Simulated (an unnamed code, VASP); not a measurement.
**Two plane-wave programs on TiCo**

File INCAR:

```
SYSTEM = TiCo
PREC = Accurate ; ENCUT = 520
EDIFF = 1E-6 ; ISMEAR = 0
SIGMA = 0.15 ; LREAL = .FALSE.
LASPH = .TRUE. ; NELM = 150
ALGO = Normal ; ISIF = 2
LWAVE = .FALSE. ; LCHARG = .FALSE.
ISPIN = 2 ; MAGMOM = 0 0.6
LORBIT = 11 ; LMAXMIX = 4
GGA = PE ; NBANDS = 22
```

The input KPOINTS:

```
regular mesh
0
G
  16 16 16
  0 0 0
```

The input POSCAR:

```
TiCo
1.0
    2.9861109900      0.0000000000      0.0000000000
    0.0000000000      3.0309026548      0.0000000000
    0.0000000000      0.0000000000      2.9861109900
Ti Co
1 1
Direct
    0.0000000000      0.0000000000      0.0000000000
    0.5000000000      0.5000000000      0.5000000000
```

Input for the unnamed code:

```yaml
crystal:
  lattice:
    - [2.98611099, 0.0, 0.0]
    - [0.0, 3.0309026548, 0.0]
    - [0.0, 0.0, 2.98611099]
  atoms:
    - { symbol: Ti, position: [0.0, 0.0, 0.0] }
    - { symbol: Co, position: [0.5, 0.5, 0.5], spin: 0.6 }
basis:
  ecutwfc: 420
kpoints:
  mp_grid: { grid: [16, 16, 16] }
hamiltonian:
  xc: pbe
scf:
  occupations: { method: gaussian, width: 0.15 }
output:
  forces: true
  stress: true
  eigenvalues: true
  populations: true
magnetization:
  spin_polarized: true
```

Change from the starting cell: strain +0.0150 x Voigt [0, 1, 0, 0, 0, 0], atoms carried along.

Alike in both runs: task single point; functional PBE; k mesh 16 × 16 × 16; occupations gaussian, width 0.15 eV; collinear spin.

|  | VASP | unnamed code |
| --- | --- | --- |
| version | VASP 6.6.1 | unnamed code |
| potentials or method | VASP PAW PBE potentials, release 64 (Ti_sv, Co) | scalar-relativistic, plane waves, PAW |
| plane-wave cutoff (eV) | 520 | 420 |
| valence electrons in the cell | 21 | 29 |

The unnamed code gave:

```
gap on the k mesh at the Fermi level (eV)                     : none
pressure (GPa)                                                : -2.5
traceless stress, the component that is largest in VASP (GPa) : -1.41
net moment per atom (μB)                                      : 0.44
size of the moment on the site where the two differ most (μB) : 1.00
```

What did VASP give for the same quantities?

gap on the k mesh at the Fermi level (eV): none; pressure (GPa): -3.0; traceless stress, the component that is largest in VASP (GPa): -1.34; net moment per atom (μB): 0.43; size of the moment on the site where the two differ most (μB): 0.96.

Site moments also hang on the region over which each program counts them. A gap of «none» marks a metal or a gap that the smearing closes. VASP's potentials hold 21 valence electrons a cell and the unnamed code's 29, so a difference there can come from the potentials and not from the codes.

Run times:

- unnamed code: 37 s of wall time on 1 thread of an Intel Xeon Platinum 8259CL (Skylake/Cascade Lake), started by `dft run input.yaml --threads 1 --pin off --max-ram 2560MiB --backend cpu --events-out ev --progress --plain --runs-dir out`.

Each time is that of a single run on a host shared with other jobs, which can slow it. A time includes anything else that the run computed. The unnamed code was a development build. These times show the scale of the cost.
